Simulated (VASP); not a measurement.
# Si16O (a cell with a defect) in VASP: single point with LDA

Aim: the single point of Si16O (a cell with a defect) with LDA.

Everything below comes from runs of VASP 6.6.1. Logs are shortened: lines on timing, memory, paths and dates and some standing lists are left out, and cuts for length are marked.

### 1 The cell of the first run

The cell holds a defect, 17 atoms: a = 7.679 Å, b = 7.679 Å, c = 7.679 Å, α = 60.00°, β = 60.00°, γ = 60.00°.

### 2 Single point, LDA, collinear spin, ferromagnetic start

Input file INCAR:

```
ALGO     = Normal         # electronic algorithm
EDIFF    = 1E-6           # SCF threshold, eV
ENCUT    = 520            # plane-wave cutoff, eV
GGA      = CA             # functional
ISIF     = 2              # what is computed and relaxed
ISMEAR   = -1             # smearing method
ISPIN    = 2              # spin polarisation
LASPH    = True           # aspherical terms in the spheres
LCHARG   = True           # write CHGCAR
LELF     = True           # ELF
LORBIT   = 11             # projections on sites
LREAL    = Auto         
LVHAR    = True         
LWAVE    = False          # write WAVECAR
MAGMOM   = 0 0 0 0 0 0 0 0 0 0 0 0 0 0 0 0 1 # initial moments
NBANDS   = 53             # bands
NELM     = 150            # most SCF steps
PREC     = Accurate       # precision mode
SIGMA    = 0.05           # smearing width, eV
```

Input file KPOINTS:

```
k-points
0
Gamma
  2 2 2
```

Input file POSCAR:

```
Si16O
1.0
    0.0000000000      5.4300000000      5.4300000000
    5.4300000000      0.0000000000      5.4300000000
    5.4300000000      5.4300000000      0.0000000000
Si O
16 1
Direct
   -0.0161965234     -0.0086941173     -0.0087384846
    0.0946711900      0.1228640662      0.1227114263
    0.0143743133      0.0005664040      0.4825934466
    0.1264603942      0.1257784269      0.6165289753
    0.0143442387      0.4827378413      0.0004808375
    0.1264593103      0.6165694454      0.1257677887
    0.0014337985      0.4998594556      0.4998586297
    0.1311757747      0.6217842886      0.6217324492
    0.4534899952      0.0256820702      0.0256713532
    0.6093424796      0.1321659217      0.1322265584
    0.4993693198     -0.0090249710      0.5059336515
    0.6411642773      0.0719865921      0.6527703970
    0.4993815716      0.5058733676     -0.0089044893
    0.6412645038      0.6528476594      0.0718900042
    0.5142266356      0.4847845322      0.4849121701
    0.6264862347      0.6150520592      0.6151993636
    0.7710288860      0.8116831579      0.8111990227
```

Potentials or basis: VASP PAW LDA potentials, release 64 (Si, O).

Started as:

```console
> cat potpaw_LDA.64/Si/POTCAR potpaw_LDA.64/O/POTCAR > POTCAR
> mpirun -np 1 vasp_std > vasp.out
```

OUTCAR:

```text
EDIFF = 1E-6
   ENCUT = 520
   GGA = CA
   ISIF = 2
   ISMEAR = -1
   ISPIN = 2
   LASPH = True
   LORBIT = 11
   LREAL = Auto
   NELM = 150
   PREC = Accurate

 ion  position               nearest neighbor table
   1  0.984  0.991  0.991-   2 2.35   4 2.36   6 2.36  10 2.36
   2  0.095  0.123  0.123-   9 2.27   5 2.28   3 2.28   1 2.35
   3  0.014  0.001  0.483-   2 2.28   4 2.33  12 2.37   8 2.38  17 2.51
   4  0.126  0.126  0.617-   3 2.33  11 2.34   7 2.35   1 2.36
   5  0.014  0.483  0.000-   2 2.28   6 2.33  14 2.37   8 2.38  17 2.51
   6  0.126  0.617  0.126-   5 2.33  13 2.34   7 2.35   1 2.36
   7  0.001  0.500  0.500-   8 2.34   4 2.35   6 2.35  16 2.35
   8  0.131  0.622  0.622-   7 2.34   5 2.38   3 2.38  15 2.40  17 2.44
   9  0.453  0.026  0.026-   2 2.27  10 2.32  14 2.40  12 2.40  17 2.46
  10  0.609  0.132  0.132-   9 2.32  13 2.35  11 2.35   1 2.36
  11  0.499  0.991  0.506-  12 2.33   4 2.34  10 2.35  16 2.36
  12  0.641  0.072  0.653-  17 1.81  11 2.33   3 2.37   9 2.40  15 2.60
  13  0.499  0.506  0.991-  14 2.33   6 2.34  10 2.35  16 2.36
  14  0.641  0.653  0.072-  17 1.81  13 2.33   5 2.37   9 2.40  15 2.60
  15  0.514  0.485  0.485-  16 2.34   8 2.40  12 2.60  14 2.60
  16  0.626  0.615  0.615-  15 2.34   7 2.35  13 2.36  11 2.36
  17  0.771  0.812  0.811-  12 1.81  14 1.81   8 2.44   9 2.46   3 2.51   5 2.51

  LATTYP: Found a face centered cubic cell.
 ALAT       =    10.8600000000

  Lattice vectors:

 A1 = (   0.0000000000,   5.4300000000,   5.4300000000)
 A2 = (   5.4300000000,   0.0000000000,   5.4300000000)
 A3 = (   5.4300000000,   5.4300000000,   0.0000000000)

Analysis of symmetry for initial positions (statically):
=====================================================================
 Subroutine PRICEL returns:
 Original cell was already a primitive cell.

 Routine SETGRP: Setting up the symmetry group for a
 face centered cubic supercell.

 Subroutine GETGRP returns: Found  1 space group operations
 (whereof  1 operations were pure point group operations)
 out of a pool of 48 trial point group operations.

The static configuration has the point symmetry C_1 .

Analysis of symmetry for dynamics (positions and initial velocities):
=====================================================================
 Subroutine PRICEL returns:
 Original cell was already a primitive cell.

 Routine SETGRP: Setting up the symmetry group for a
 face centered cubic supercell.

 Subroutine GETGRP returns: Found  1 space group operations
[... 174 lines left out ...]
  ext. energy  EPLUGINS =         0.00000000
  ---------------------------------------------------
  free energy    TOTEN  =      -100.20050635 eV

  energy without entropy =     -100.18315030  energy(sigma->0) =     -100.19182833

 E-fermi :   6.1269     XC(G=0):  -9.7544

 val. band max:        6.0562234995   @ k =   0.0000   0.0000   0.0000
 cond. band min:       6.2259311216   @ k =   0.5000   0.5000   0.5000
 fundamental gap:      0.1697076221
 Fermi energy:         6.1268991786

 spin component 1

 k-point     1 :       0.0000    0.0000    0.0000
  band No.  band energies     occupation
      1     -13.9142      1.00000
      2      -5.7956      1.00000
      3      -4.4416      1.00000
      4      -4.0300      1.00000
      5      -3.8062      1.00000
      6      -3.2766      1.00000
[... 389 lines left out ...]
     46      10.1568      0.00000
     47      10.2358      0.00000
 Fermi energy:         6.1268991786

 spin component 2

 k-point     1 :       0.0000    0.0000    0.0000
  band No.  band energies     occupation
      1     -13.9142      1.00000
      2      -5.7956      1.00000
      3      -4.4416      1.00000
      4      -4.0300      1.00000
      5      -3.8062      1.00000
      6      -3.2766      1.00000
[... 389 lines left out ...]
     46      10.1568      0.00000
     47      10.2358      0.00000
 [bands above 47 left out]

------------------------ aborting loop because EDIFF is reached ----------------------------------------

  FORCE on cell =-STRESS in cart. coord.  units (eV):
  Direction    XX          YY          ZZ          XY          YZ          ZX
  --------------------------------------------------------------------------------------
  -------------------------------------------------------------------------------------
  Total        1.9995222     -0.8714193     -0.8829838     -0.6755975      2.3012388     -0.6803144
  in kB       10.0047751     -4.3602186     -4.4180825     -3.3804080     11.5144389     -3.4040095
  external PRESSURE =       0.4088247 kB  Pullay stress =       0.0000000 kB

 VOLUME and BASIS-vectors are now :
 -----------------------------------------------------------------------------
  energy-cutoff  :      520.00
  volume of cell :      320.21
      direct lattice vectors                 reciprocal lattice vectors
     0.000000000  5.430000000  5.430000000    -0.092081031  0.092081031  0.092081031
     5.430000000  0.000000000  5.430000000     0.092081031 -0.092081031  0.092081031
     5.430000000  5.430000000  0.000000000     0.092081031  0.092081031 -0.092081031

 POSITION                                       TOTAL-FORCE (eV/Angst)
 -----------------------------------------------------------------------------------
     10.76534     10.72460     10.72484         0.004106      0.013907      0.013654
      1.33347      1.18039      1.18122        -0.013622      0.000649     -0.000604
      2.62356      2.69853      0.08113        -0.014974     -0.012696      0.006675
      4.03073      4.03443      1.36966         0.015226      0.015884     -0.016152
      2.62388      0.08050      2.69916        -0.013434      0.007214     -0.013242
      4.03089      1.36959      4.03465         0.015581     -0.014955      0.017230
[... 9 lines left out ...]
      6.68027      6.74235      6.74155         0.023883      0.013460      0.015938
      8.81225      8.59150      8.59413         0.009658      0.036439      0.015344
 -----------------------------------------------------------------------------------
    total drift:                               -0.007671      0.002089      0.002863

  FREE ENERGIE OF THE ION-ELECTRON SYSTEM (eV)
  ---------------------------------------------------
  free  energy   TOTEN  =      -100.2005063524 eV

  energy  without entropy=     -100.1831503015  energy(sigma->0) =     -100.19182833

 total charge

# of ion       s       p       d       tot
------------------------------------------
    1        0.749   0.954   0.000   1.703
    2        0.756   1.008   0.000   1.764
    3        0.771   0.938   0.000   1.709
    4        0.747   0.966   0.000   1.712
    5        0.771   0.939   0.000   1.710
    6        0.747   0.965   0.000   1.712
[... 9 lines left out ...]
   16        0.750   0.959   0.000   1.708
   17        1.590   3.430   0.000   5.020
--------------------------------------------------
tot         13.715  18.470   0.000  32.185

 magnetization (x)

# of ion       s       p       d       tot
------------------------------------------
    1       -0.000  -0.000   0.000  -0.000
    2        0.000   0.000   0.000   0.000
    3       -0.000  -0.000   0.000  -0.000
    4        0.000   0.000   0.000   0.000
    5       -0.000  -0.000   0.000  -0.000
    6        0.000   0.000   0.000   0.000
[... 9 lines left out ...]
   16       -0.000  -0.000   0.000  -0.000
   17        0.000  -0.000   0.000  -0.000
--------------------------------------------------
tot         -0.000  -0.000   0.000  -0.000
```

OSZICAR:

```text
N       E                     dE             d eps       ncg     rms          rms(c)
DAV:   1     0.182392649984E+03    0.18239E+03   -0.27015E+04  1696   0.109E+03
DAV:   2    -0.825877696904E+02   -0.26498E+03   -0.24943E+03  2050   0.174E+02
DAV:   3    -0.102798796119E+03   -0.20211E+02   -0.19829E+02  2166   0.448E+01
DAV:   4    -0.103219049772E+03   -0.42025E+00   -0.41874E+00  2112   0.767E+00
DAV:   5    -0.103228567924E+03   -0.95182E-02   -0.95122E-02  2177   0.112E+00    0.169E+01
DAV:   6    -0.100654387250E+03    0.25742E+01   -0.76026E+00  2515   0.150E+01    0.994E+00
DAV:   7    -0.100367286331E+03    0.28710E+00   -0.29703E+00  1944   0.593E+00    0.506E+00
DAV:   8    -0.100261685030E+03    0.10560E+00   -0.13347E+00  2144   0.442E+00    0.235E+00
DAV:   9    -0.100198189998E+03    0.63495E-01   -0.15859E-01  2552   0.218E+00    0.888E-01
DAV:  10    -0.100201451630E+03   -0.32616E-02   -0.15978E-01  1976   0.146E+00    0.465E-01
DAV:  11    -0.100200795324E+03    0.65631E-03   -0.10796E-02  2024   0.469E-01    0.299E-01
DAV:  12    -0.100200466834E+03    0.32849E-03   -0.51988E-03  2016   0.266E-01    0.105E-01
DAV:  13    -0.100200508297E+03   -0.41463E-04   -0.38488E-04  1968   0.786E-02    0.536E-02
DAV:  14    -0.100200515233E+03   -0.69361E-05   -0.37025E-05  2096   0.195E-02    0.298E-02
DAV:  15    -0.100200505984E+03    0.92488E-05   -0.24329E-05  2112   0.224E-02    0.978E-03
DAV:  16    -0.100200506188E+03   -0.20396E-06   -0.15798E-05  1984   0.140E-02    0.381E-03
DAV:  17    -0.100200506352E+03   -0.16428E-06   -0.79099E-07  1160   0.333E-03
   1 F= -.10020051E+03 E0= -.10019183E+03  d E =-.173561E-01  mag=     0.0000
```

It took 14 min on 1 thread of Intel Xeon 8259CL, shared host; peak memory 0.49 GiB.

What came out:

| Quantity | Value |
| --- | --- |
| Free energy | -100.2005 eV |
| Pressure | 0.0 GPa |
| Largest force | 0.122 eV/Å |
| Band gap on the k mesh | 0.17 eV |
| Net moment | 0.00 μB per cell |
| Valence electrons inside the program's atomic spheres | Si 1.70, 1.76, 1.71, 1.67, 1.72, 1.64 (each value once); O 5.02 |

Forces on the atoms (eV/Å):
```
Si   0.004  0.014  0.014
Si  -0.014  0.001 -0.001
Si  -0.015 -0.013  0.007
Si   0.015  0.016 -0.016
Si  -0.013  0.007 -0.013
Si   0.016 -0.015  0.017
Si  -0.007 -0.030 -0.029
Si  -0.029  0.046  0.048
Si   0.056 -0.018 -0.019
Si  -0.031  0.012  0.013
Si  -0.005 -0.010 -0.018
Si   0.007 -0.091  0.081
Si  -0.004 -0.017 -0.008
Si   0.007  0.074 -0.080
Si  -0.020 -0.026 -0.025
Si   0.024  0.013  0.016
O    0.010  0.036  0.015
```

Stress tensor (GPa, compression positive):
```
 1.00 -0.34 -0.34
-0.34 -0.44  1.15
-0.34  1.15 -0.44
```

Levels at points of the mesh, in eV from the valence-band top:
Spin up:
```csv
k point,band 31,band 32,band 33,band 34,band 35,band 36,band 37,band 38,band 39,band 40
"(0.00, 0.00, 0.00)",-1.15,-0.54,-0.19,-0.11,0.00,0.18,0.43,0.63,0.65,0.79
"(0.50, 0.00, 0.00)",-1.64,-1.26,-0.91,-0.89,-0.55,0.84,1.19,1.22,1.47,1.52
"(0.00, 0.50, 0.00)",-1.64,-1.52,-0.90,-0.73,-0.60,0.57,1.21,1.28,1.40,1.51
"(0.00, 0.00, 0.50)",-1.64,-1.52,-0.90,-0.73,-0.60,0.57,1.21,1.28,1.40,1.51
"(0.50, 0.50, 0.50)",-1.37,-0.99,-0.85,-0.75,-0.34,0.17,1.25,1.30,1.30,1.38
"(0.50, 0.50, 0.00)",-1.77,-1.68,-1.36,-1.25,-0.89,0.36,1.13,1.24,2.23,2.28
"(0.00, 0.50, 0.50)",-1.77,-1.51,-1.35,-1.34,-1.21,0.58,1.04,1.21,2.17,2.32
"(0.50, 0.00, 0.50)",-1.77,-1.68,-1.36,-1.25,-0.89,0.36,1.12,1.24,2.23,2.28
```
Spin down:
| k point | band 33 | band 34 | band 35 | band 36 | band 37 | band 38 |
| --- | --- | --- | --- | --- | --- | --- |
| (0.00, 0.00, 0.00) | -0.19 | -0.11 | 0.00 | 0.18 | 0.43 | 0.63 |
| (0.50, 0.00, 0.00) | -0.91 | -0.89 | -0.55 | 0.84 | 1.19 | 1.22 |
| (0.00, 0.50, 0.00) | -0.90 | -0.73 | -0.60 | 0.57 | 1.21 | 1.28 |
| (0.00, 0.00, 0.50) | -0.90 | -0.73 | -0.60 | 0.57 | 1.21 | 1.28 |
| (0.50, 0.50, 0.50) | -0.85 | -0.75 | -0.34 | 0.17 | 1.25 | 1.30 |
| (0.50, 0.50, 0.00) | -1.36 | -1.25 | -0.89 | 0.36 | 1.13 | 1.24 |
| (0.00, 0.50, 0.50) | -1.35 | -1.34 | -1.21 | 0.58 | 1.04 | 1.21 |
| (0.50, 0.00, 0.50) | -1.36 | -1.25 | -0.89 | 0.36 | 1.12 | 1.24 |

Caveat: the k points lie up to 0.50 Å⁻¹ apart.
